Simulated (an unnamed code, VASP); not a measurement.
## Two plane-wave programs on HfTi4Si

Contents of INCAR:

```
  ALGO = Fast
  EDIFF = 1E-6
  ENCUT = 520
  GGA = PE
  ISIF = 2
  ISMEAR = 0
  LASPH = T
  LCHARG = F
  LREAL = F
  LWAVE = F
  NBANDS = 40
  NELM = 60
  PREC = Accurate
  SIGMA = 0.1
```

KPOINTS

```
k-points
0
Gamma
  4 4 4
```

POSCAR

```
HfTi4Si
1.0
    0.0000000000      3.5816793200      3.5816793200
    3.5816793200      0.0000000000      3.5816793200
    3.5816793200      3.5816793200      0.0000000000
Hf Ti Si
1 4 1
Direct
    0.2500000000      0.2500000000      0.2500000000
    0.6242907000      0.1271278900      0.6242907000
    0.6242907000      0.6242907000      0.1271278900
    0.6242907000      0.6242907000      0.6242907000
    0.1271278900      0.6242907000      0.6242907000
    0.0000000000      0.0000000000      0.0000000000
```

Input for the unnamed code:

```yaml
crystal:
  lattice:
    - [0.0, 3.58167932, 3.58167932]
    - [3.58167932, 0.0, 3.58167932]
    - [3.58167932, 3.58167932, 0.0]
  atoms:
    - { symbol: Hf, position: [0.25, 0.25, 0.25] }
    - { symbol: Ti, position: [0.6242907, 0.12712789, 0.6242907] }
    - { symbol: Ti, position: [0.6242907, 0.6242907, 0.12712789] }
    - { symbol: Ti, position: [0.6242907, 0.6242907, 0.6242907] }
    - { symbol: Ti, position: [0.12712789, 0.6242907, 0.6242907] }
    - { symbol: Si, position: [0.0, 0.0, 0.0] }
basis:
  ecutwfc: 420
kpoints:
  mp_grid: { grid: [4, 4, 4] }
hamiltonian:
  xc: pbe
scf:
  occupations: { method: gaussian, width: 0.1 }
  lower_state_search: "off"
output:
  forces: true
  stress: true
  eigenvalues: true
```

Change from the starting cell: species swapped into the CeYFe4 type (F-43m, No. 216).

Alike in both runs: task single point; functional PBE; k mesh 4 × 4 × 4; occupations gaussian, width 0.1 eV; no spin polarisation.

|  | VASP | unnamed code |
| --- | --- | --- |
| version | VASP 6.6.1 | unnamed code |
| potentials or method | VASP PAW PBE potentials, release 64 (Hf_pv, Ti_sv, Si) | scalar-relativistic, plane waves, PAW |
| plane-wave cutoff (eV) | 520 | 420 |
| valence electrons in the cell | 62 | 78 |

```tsv
	VASP	unnamed code	unnamed code less VASP
gap on the k mesh at the Fermi level (eV)	none	none	-
pressure (GPa)	16.0	16.4	+0.42
rms of the force components (eV/Å)	0.288	0.289	+0.0005
```

Atom by atom the forces differ by 0.001 eV/Å (rms over components). A gap of «none» marks a metal or a gap that the smearing closes. With one functional, cell and mesh, what is left measures potentials, basis and numerics. VASP's potentials hold 62 valence electrons a cell and the unnamed code's 78, so a difference there can come from the potentials and not from the codes.

The k mesh is coarse, so the values compare programs but aren't converged. Neither program's run includes spin-orbit coupling.

Run times:

- unnamed code: 5.2 s of wall time on 1 thread of an AMD EPYC 7R43 (Zen 3), started by `dft run input.yaml --threads 1 --pin off --max-ram 2560MiB --backend cpu --events-out ev --progress --plain --runs-dir out`.

Each run was timed once on a host shared with other jobs, which can slow it. A run may also have computed things that aren't shown. The unnamed code was a development build.
